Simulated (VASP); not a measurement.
# Na (Ia-3) in VASP: single point with PBE

Aim: the single point of Na with PBE.

Program: VASP 6.6.1. These are calculated values, not measurements. Logs are shortened: lines on timing, memory, paths and dates and some standing lists are left out, and cuts for length are marked.

## (1) The cell of the first run

It takes space group Ia-3 (No. 206, cubic). Conventional cell: a = 8.799 Å, b = 8.799 Å, c = 8.799 Å, α = 90.00°, β = 90.00°, γ = 90.00°. Within 4.1 Å of Na (site symmetry 3) lie 5 Na at 3.11 to 3.82 Å.

## (2) Single point, PBE

The input, INCAR:

```
SYSTEM = Na
ALGO = Fast ; EDIFF = 1E-7
ENCUT = 520 ; GGA = PE
ISIF = 2 ; ISMEAR = 0
LASPH = .True. ; LCHARG = .True.
LELF = .True. ; LREAL = .False.
LVHAR = .True. ; LWAVE = .False.
NBANDS = 38 ; NELM = 80
PREC = Accurate ; SIGMA = 0.1
```

The input, KPOINTS:

```
k-points
0
Gamma
  6 6 6
  0 0 0
```

The input, POSCAR:

```
Na
1.0
   -4.3994608903      4.3994608903      4.3994608903
    4.3994608903     -4.3994608903      4.3994608903
    4.3994608903      4.3994608903     -4.3994608903
Na
8
Direct
    0.2493112252      0.2493112252      0.2493112252
    0.5000000000      0.0000000000      0.2506887748
    0.2506887748      0.5000000000      0.0000000000
    0.0000000000      0.2506887748      0.5000000000
    0.7506887748      0.7506887748      0.7506887748
    0.5000000000      0.0000000000      0.7493112252
    0.7493112252      0.5000000000      0.0000000000
    0.0000000000      0.7493112252      0.5000000000
```

Potentials or basis: VASP PAW PBE potentials, release 64 (Na_pv).

On the command line:

```console
$ cat potpaw_PBE.64/Na_pv/POTCAR > POTCAR
$ mpirun -np 1 vasp_std > vasp.out
```

OUTCAR:

```text
SYSTEM = Na
   EDIFF = 1E-7
   ENCUT = 520
   GGA = PE
   ISIF = 2
   ISMEAR = 0
   LASPH = .True.
   LREAL = .False.
   NELM = 80
   PREC = Accurate

 ion  position               nearest neighbor table
   1  0.249  0.249  0.249-
   2  0.500  0.000  0.251-
   3  0.251  0.500  0.000-
   4  0.000  0.251  0.500-
   5  0.751  0.751  0.751-
   6  0.500  0.000  0.749-
   7  0.749  0.500  0.000-
   8  0.000  0.749  0.500-

  LATTYP: Found a body centered cubic cell.
 ALAT       =     8.7989217806

  Lattice vectors:

 A1 = (  -4.3994608903,   4.3994608903,   4.3994608903)
 A2 = (   4.3994608903,  -4.3994608903,   4.3994608903)
 A3 = (   4.3994608903,   4.3994608903,  -4.3994608903)

Analysis of symmetry for initial positions (statically):
=====================================================================
 Subroutine PRICEL returns:
 Original cell was already a primitive cell.

 Routine SETGRP: Setting up the symmetry group for a
 body centered cubic supercell.

 Subroutine GETGRP returns: Found 24 space group operations
 (whereof  6 operations were pure point group operations)
 out of a pool of 48 trial point group operations.

The static configuration has the point symmetry S_6 .
 The point group associated with its full space group is T_h .

Analysis of symmetry for dynamics (positions and initial velocities):
=====================================================================
 Subroutine PRICEL returns:
 Original cell was already a primitive cell.

 Routine SETGRP: Setting up the symmetry group for a
 body centered cubic supercell.

 Subroutine GETGRP returns: Found 24 space group operations
 (whereof  6 operations were pure point group operations)
 out of a pool of 48 trial point group operations.

The dynamic configuration has the point symmetry S_6 .
 The point group associated with its full space group is T_h .

 Subroutine INISYM returns: Found 24 space group operations
 (whereof  6 operations are pure point group operations),
 and found     1 'primitive' translations

----------------------------------------------------------------------------------------

                                     Primitive cell

  volume of cell :     340.6108

  direct lattice vectors                    reciprocal lattice vectors
    -4.399460890  4.399460890  4.399460890     0.000000000  0.113650289  0.113650289
     4.399460890 -4.399460890  4.399460890     0.113650289  0.000000000  0.113650289
     4.399460890  4.399460890 -4.399460890     0.113650289  0.113650289  0.000000000

  length of vectors
     7.620089788  7.620089788  7.620089788     0.160725780  0.160725780  0.160725780

  position of ions in fractional coordinates (direct lattice)
     0.249311225  0.249311225  0.249311225
     0.500000000  0.000000000  0.250688775
     0.250688775  0.500000000  0.000000000
     0.000000000  0.250688775  0.500000000
     0.750688775  0.750688775  0.750688775
     0.500000000  0.000000000  0.749311225
     0.749311225  0.500000000  0.000000000
     0.000000000  0.749311225  0.500000000

  ion indices of the primitive-cell ions
   primitive index   ion index
                 1           1
                 2           2
                 3           3
                 4           4
                 5           5
                 6           6
                 7           7
                 8           8

----------------------------------------------------------------------------------------

 KPOINTS: k-points

Automatic generation of k-mesh.
 Grid dimensions read from file:
 generate k-points for:    6    6    6

 Generating k-lattice:

  Cartesian coordinates                     Fractional coordinates (reciprocal lattice)
     0.000000000  0.018941715  0.018941715     0.166666667  0.000000000  0.000000000
     0.018941715  0.000000000  0.018941715     0.000000000  0.166666667  0.000000000
     0.018941715  0.018941715  0.000000000     0.000000000  0.000000000  0.166666667

  Length of vectors
     0.026787630  0.026787630  0.026787630

  Shift w.r.t. Gamma in fractional coordinates (k-lattice)
     0.000000000  0.000000000  0.000000000

 Subroutine IBZKPT returns following result:
 ===========================================

 Found     18 irreducible k-points:

 Following reciprocal coordinates:
            Coordinates               Weight
  0.000000  0.000000  0.000000      1.000000
  0.166667  0.000000  0.000000     12.000000
  0.333333  0.000000  0.000000     12.000000
  0.500000  0.000000  0.000000      6.000000
  0.166667  0.166667  0.000000     24.000000
  0.333333  0.166667 -0.000000     24.000000
[... 10 lines left out ...]
  0.500000  0.500000  0.333333     12.000000
  0.500000  0.500000  0.500000      1.000000
   k-points           NKPTS =     18   k-points in BZ     NKDIM =     18   number of bands    NBANDS=     38
   number of dos      NEDOS =    301   number of ions     NIONS =      8
   total plane-waves  NPLWV = 216000
   dimension x,y,z NGX =    60 NGY =   60 NGZ =   60
   dimension x,y,z NGXF=   120 NGYF=  120 NGZF=  120
   ions per type =               8
   NGX,Y,Z   is equivalent  to a cutoff of  13.09, 13.09, 13.09 a.u.
   NGXF,Y,Z  is equivalent  to a cutoff of  26.18, 26.18, 26.18 a.u.
 SYSTEM =  Na
   PREC   = accura    normal or accurate (medium, high low for compatibility)
   ISTART =      0    job   : 0-new  1-cont  2-samecut
   ICHARG =      2    charge: 1-file 2-atom 10-const
   ISPIN  =      1    spin polarized calculation?
   LNONCOLLINEAR =      F non collinear calculations
   LSORBIT =      F    spin-orbit coupling
   LASPH  =      T    aspherical Exc in radial PAW
   ENCUT  =  520.0 eV  38.22 Ry    6.18 a.u.  14.17 14.17 14.17*2*pi/ulx,y,z
   NELM   =     80;   NELMIN=  2; NELMDL= -5     # of ELM steps
   EDIFF  = 0.1E-06   stopping-criterion for ELM
   LREAL  =      F    real-space projection
   EDIFFG = 0.1E-05   stopping-criterion for IOM
   NSW    =      0    number of steps for IOM
   IBRION =     -1    ionic relax: 0-MD 1-quasi-New 2-CG
   NFREE  =      0    steps in history (QN), initial steepest desc. (CG)
   ISIF   =      2    stress and relaxation
   ISYM   =      2    0-nonsym 1-usesym 2-fastsym
   POTIM  = 0.5000    time-step for ionic-motion
   TEBEG  =    0.0;   TEEND  =   0.0 temperature during run
   PSTRESS=    0.0 pullay stress
   NELECT =      56.0000    total number of electrons
   NUPDOWN=      -1.0000    fix difference up-down
   EMIN   =  10.00;   EMAX   =-10.00  energy-range for DOS
   EFERMI =   0.00;   METHOD = LEGACY
   ISMEAR =     0;   SIGMA  =   0.10  broadening in eV -4-tet -1-fermi 0-gaus
   EFERMI_NEDOS =   21; number of points for ismear=-14 and -15
   IALGO  =     68    algorithm
   IMIX   =      4    mixing-type and parameters
     AMIX     =   0.40;   BMIX     =  1.00
     AMIX_MAG =   1.60;   BMIX_MAG =  1.00
  volume/ion in A,a.u.               =      42.58       287.32
  Fermi-wavevector in a.u.,A,eV,Ry     =   0.896846  1.694794 10.943620  0.804333
  Thomas-Fermi vector in A             =   2.019356
   LORBIT       =      0    0 simple, 1 ext, 2 COOP (PROOUT), +10 PAW based schemes
   GGA     = PE    functional components
   LHFCALC =     F    Hartree Fock is set to
   AEXX    =    0.0000 exact exchange contribution
   IVDW    =     0    specifies the selected vdW correction
   LEPSILON=     F    determine dielectric tensor
   LRPA    =     F    only Hartree local field effects (RPA)
 non-spin polarized calculation
 RMM-DIIS sequential band-by-band and
 Gauss-broadening in eV      SIGMA  =   0.10
  energy-cutoff  :      520.00
  volume of cell :      340.61
 maximum number of plane-waves:      9200
 NGX is ok and might be reduce to    60

 number of electron      55.9999930 magnetization

 Free energy of the ion-electron system (eV)
  ---------------------------------------------------
  ext. energy  EPLUGINS =         0.00000000
  ---------------------------------------------------
  free energy    TOTEN  =        -8.75554948 eV

  energy without entropy =       -8.72466410  energy(sigma->0) =       -8.74010679

 E-fermi :  -0.0537     XC(G=0):  -6.1324

 val. band max:       -0.0789627092   @ k =   0.5000   0.0000   0.0000
 cond. band min:       0.0105247092   @ k =   0.3333   0.0000   0.0000
 fundamental gap:      0.0894874184
 Fermi energy:        -0.0537302710

 k-point     1 :       0.0000    0.0000    0.0000
  band No.  band energies     occupation
      1     -25.3792      2.00000
      2     -25.3792      2.00000
      3     -25.3770      2.00000
      4     -25.3770      2.00000
      5     -25.3499      2.00000
      6     -25.3499      2.00000
[... 30 lines left out ...]
     37       0.9165      0.00000
     38       4.3330      0.00000

 k-point     2 :       0.1667    0.0000    0.0000
  band No.  band energies     occupation
      1     -25.3789      2.00000
      2     -25.3785      2.00000
      3     -25.3769      2.00000
      4     -25.3769      2.00000
      5     -25.3582      2.00000
      6     -25.3578      2.00000
[... 30 lines left out ...]
     37       2.2155      0.00000
     38       3.4224      0.00000

 k-point     3 :       0.3333    0.0000    0.0000
  band No.  band energies     occupation
      1     -25.3781      2.00000
      2     -25.3769      2.00000
      3     -25.3768      2.00000
      4     -25.3764      2.00000
      5     -25.3649      2.00000
      6     -25.3642      2.00000
[... 30 lines left out ...]
     37       2.5593      0.00000
     38       2.5660      0.00000

 k-point     4 :       0.5000    0.0000    0.0000
  band No.  band energies     occupation
      1     -25.3774      2.00000
      2     -25.3774      2.00000
      3     -25.3757      2.00000
      4     -25.3757      2.00000
      5     -25.3674      2.00000
      6     -25.3674      2.00000
[... 30 lines left out ...]
     37       3.5009      0.00000
     38       3.5033      0.00000
[... 457 lines left out ...]
      4     -25.3760      2.00000
      5     -25.3728      2.00000
      6     -25.3727      2.00000
[... 30 lines left out ...]
     37       3.9351      0.00000
     38       4.0830      0.00000

 k-point    17 :       0.5000    0.5000    0.3333
  band No.  band energies     occupation
      1     -25.3770      2.00000
      2     -25.3770      2.00000
      3     -25.3761      2.00000
      4     -25.3761      2.00000
      5     -25.3748      2.00000
      6     -25.3748      2.00000
[... 30 lines left out ...]
     37       3.9505      0.00000
     38       3.9555      0.00000

 k-point    18 :       0.5000    0.5000    0.5000
  band No.  band energies     occupation
      1     -25.3765      2.00000
      2     -25.3765      2.00000
      3     -25.3765      2.00000
      4     -25.3765      2.00000
      5     -25.3765      2.00000
      6     -25.3765      2.00000
[... 30 lines left out ...]
     37       2.7418      0.00000
     38       2.7532      0.00000

------------------------ aborting loop because EDIFF is reached ----------------------------------------

  FORCE on cell =-STRESS in cart. coord.  units (eV):
  Direction    XX          YY          ZZ          XY          YZ          ZX
  --------------------------------------------------------------------------------------
  -------------------------------------------------------------------------------------
  Total       -0.0435480     -0.0435480     -0.0435480      0.0000000      0.0000000      0.0000000
  in kB       -0.2048428     -0.2048428     -0.2048428      0.0000000      0.0000000      0.0000000
  external PRESSURE =      -0.2048428 kB  Pullay stress =       0.0000000 kB

 VOLUME and BASIS-vectors are now :
 -----------------------------------------------------------------------------
  energy-cutoff  :      520.00
  volume of cell :      340.61
      direct lattice vectors                 reciprocal lattice vectors
    -4.399460890  4.399460890  4.399460890     0.000000000  0.113650289  0.113650289
     4.399460890 -4.399460890  4.399460890     0.113650289  0.000000000  0.113650289
     4.399460890  4.399460890 -4.399460890     0.113650289  0.113650289  0.000000000

 POSITION                                       TOTAL-FORCE (eV/Angst)
 -----------------------------------------------------------------------------------
      1.09683      1.09683      1.09683         0.000703      0.000703      0.000703
     -1.09683      3.30263      1.09683        -0.000703     -0.000703      0.000703
      1.09683     -1.09683      3.30263         0.000703     -0.000703     -0.000703
      3.30263      1.09683     -1.09683        -0.000703      0.000703     -0.000703
      3.30263      3.30263      3.30263        -0.000703     -0.000703     -0.000703
      1.09683      5.49630     -1.09683         0.000703      0.000703     -0.000703
     -1.09683      1.09683      5.49630        -0.000703      0.000703      0.000703
      5.49630     -1.09683      1.09683         0.000703     -0.000703      0.000703
 -----------------------------------------------------------------------------------
    total drift:                               -0.000000     -0.000000      0.000000

  FREE ENERGIE OF THE ION-ELECTRON SYSTEM (eV)
  ---------------------------------------------------
  free  energy   TOTEN  =        -8.7555494836 eV

  energy  without entropy=       -8.7246641048  energy(sigma->0) =       -8.74010679
```

Run time: 2 min. Hardware: 1 thread of Intel Xeon 6975P-C (Granite Rapids), shared host; peak memory 0.55 GiB.

What came out:

| Property | Result |
| --- | --- |
| Free energy | -8.7555 eV |
| Pressure | 0.0 GPa |
| Band gap on the k mesh | zero (bands 28 and 29 overlap by 1.90 eV) |

The gap in the log of VASP goes by the Fermi energy; the results here count the filled bands.